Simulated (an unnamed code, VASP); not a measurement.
# SnO2 in VASP and in the unnamed code

Contents of POSCAR:

```
SnO2
1.0
    3.8643013652      0.0000000000      0.0000000000
    0.0000000000      3.8643013652      0.0000000000
    0.0000000000      0.0000000000      3.0109771242
Sn O
2 4
Direct
    0.0000000000      0.0000000000      0.0000000000
    0.5000000000      0.5000000000      0.5000000000
    0.3134873093      0.3134873093      0.0000000000
    0.6865126907      0.6865126907      0.0000000000
    0.8134873093      0.1865126907      0.5000000000
    0.1865126907      0.8134873093      0.5000000000
```

The input INCAR.step1:

```
PREC = Accurate ; ENCUT = 520
ISMEAR = -1 ; SIGMA = 0.05
LREAL = False ; LASPH = True
NELM = 100 ; NBANDS = 35
GGA = PE ; ALGO = Normal
EDIFF = 1E-4 ; LWAVE = True
LCHARG = False
```

File INCAR.step2:

```
PREC = Accurate ; ENCUT = 520
EDIFF = 1E-6 ; ISMEAR = -1
SIGMA = 0.05 ; LREAL = False
LASPH = True ; NELM = 100
ALGO = Normal ; ISIF = 2
LWAVE = False ; LCHARG = True
METAGGA = R2SCAN ; LMIXTAU = True
LELF = True ; LVHAR = True
NBANDS = 35 ; ISTART = 1
```

File KPOINTS:

```
Automatic mesh
0
Gamma
  7 7 10
```

Input for the unnamed code:

```yaml
crystal:
  lattice:
    - [3.8643013652, 0.0, 0.0]
    - [0.0, 3.8643013652, 0.0]
    - [0.0, 0.0, 3.0109771242]
  atoms:
    - { symbol: Sn, position: [0.0, 0.0, 0.0] }
    - { symbol: Sn, position: [0.5, 0.5, 0.5] }
    - { symbol: O, position: [0.3134873093, 0.3134873093, 0.0] }
    - { symbol: O, position: [0.6865126907, 0.6865126907, 0.0] }
    - { symbol: O, position: [0.8134873093, 0.1865126907, 0.5] }
    - { symbol: O, position: [0.1865126907, 0.8134873093, 0.5] }
kpoints:
  mp_grid: { grid: [7, 7, 10] }
  band_path:
    path:
      - [0.0, 0.0, 0.0]
      - [0.0, 0.5, 0.0]
      - [0.5, 0.5, 0.0]
      - [0.0, 0.0, 0.0]
      - [0.0, 0.0, 0.5]
      - [0.0, 0.5, 0.5]
      - [0.5, 0.5, 0.5]
      - [0.0, 0.0, 0.5]
      - [0.0, 0.5, 0.0]
    npoints: 8
scf:
  occupations: { method: fermi_dirac, width: 0.05 }
hamiltonian:
  xc: r2scan
  pseudopotentials: { kind: paw }
output:
  forces: true
  stress: true
  eigenvalues: true
  populations: true
  dos: { projected: true, de: 0.2, e_range: [-14, 8] }
```

Change from the starting cell: volume scaled by 0.62, PAW files.

Alike in both runs: task single point; functional r2SCAN; k mesh 7 × 7 × 10; occupations fermi-dirac, width 0.05 eV; no spin polarisation.

```csv
,VASP,unnamed code
version,VASP 6.6.1,unnamed code
potentials or method,"VASP PAW PBE potentials, release 64 (Sn_d, O)","PAW with the unnamed code's default frozen-core files, scalar-relativistic"
plane-wave cutoff (eV),520,500
valence electrons in the cell,52,52
```

|  | VASP | unnamed code | unnamed code less VASP |
| --- | --- | --- | --- |
| gap on the k mesh at the Fermi level (eV) | 6.76 | 6.71 | -0.056 |
| pressure (GPa) | 285.6 | 282.1 | -3.50 |
| traceless stress, the component that is largest in VASP (GPa) | 3.52 | 0.03 | -3.489 |
| rms of the force components (eV/Å) | 0.136 | 0.001 | -0.1356 |

VASP's potentials were made for PBE, not for r2SCAN. Atom by atom the forces differ by 0.136 eV/Å (rms over components). Both programs put the cell under a high pressure, so it lies far from rest at this level. With one functional, cell and mesh, what is left measures potentials, basis and numerics.

Noted on VASP's run: the cell as given lies far from equilibrium.

Run times:

- unnamed code: 20 s of wall time on 2 threads of an Arm Neoverse N1, started by `dft run input.yaml --threads 2 --pin off --max-ram 5120MiB --backend cpu --events-out ev --progress --plain --runs-dir out`.

Each time is that of a single run on a host shared with other jobs, which can slow it. A time includes anything else that the run computed. The unnamed code was a development build.
